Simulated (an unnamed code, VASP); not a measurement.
# Ir in VASP and in the unnamed code

```
Ir
1.0
     0.00000   -1.90541   -1.90541
     0.00000    1.90541   -1.90541
     3.81081    0.00000    0.00000
Ir
2
Direct
  0.51008 0.48992 0.50000
  0.98992 0.01008 0.00000
```

Change from the starting cell: mode 4 frozen in at -0.038 Å and mode 6 at +0.000 Å (largest displacements).

Alike in both runs: task single point; functional LDA; k mesh 16 × 16 × 12; occupations gaussian, width 0.15 eV; no spin polarisation.

|  | VASP | unnamed code |
| --- | --- | --- |
| version | VASP 6.6.1 | unnamed code |
| potentials or method | VASP PAW LDA potentials, release 64 (Ir) | scalar-relativistic, plane waves, PAW |
| plane-wave cutoff (eV) | 520 | 420 |
| valence electrons in the cell | 18 | 34 |

```tsv
	VASP	unnamed code	unnamed code less VASP
gap on the k mesh at the Fermi level (eV)	none	none	-
pressure (GPa)	3.5	0.8	-2.74
traceless stress, the component that is largest in VASP (GPa)	-0.88	-0.87	+0.005
rms of the force components (eV/Å)	0.372	0.364	-0.0084
```

The unnamed code warns that its potentials were made for another functional, while VASP's fit it. LDA's correlation is that of Perdew and Zunger in VASP and of Perdew and Wang (1992) in the unnamed code. Atom by atom the forces differ by 0.008 eV/Å (rms over components). A gap of «none» marks a metal or a gap that the smearing closes. VASP's potentials hold 18 valence electrons a cell and the unnamed code's 34, so a difference there can come from the potentials and not from the codes.

Neither program's run includes spin-orbit coupling.

Run times:

|  | VASP | unnamed code |
| --- | --- | --- |
| wall time | not given | 12 s |
| run on | 1 core | 2 threads |
| processor | AMD EPYC 9R45 (Zen 5) | Arm Neoverse N1 |
| launch command | `mpirun -np 1 vasp_std > vasp.out` | `dft run input.yaml --threads 2 --pin off --max-ram 4096MiB --backend cpu --events-out ev --progress --plain --runs-dir out` |

Each run was timed once on a host shared with other jobs, which can slow it. A run may also have computed things that aren't shown. The unnamed code was a development build. These times show the scale of the cost.
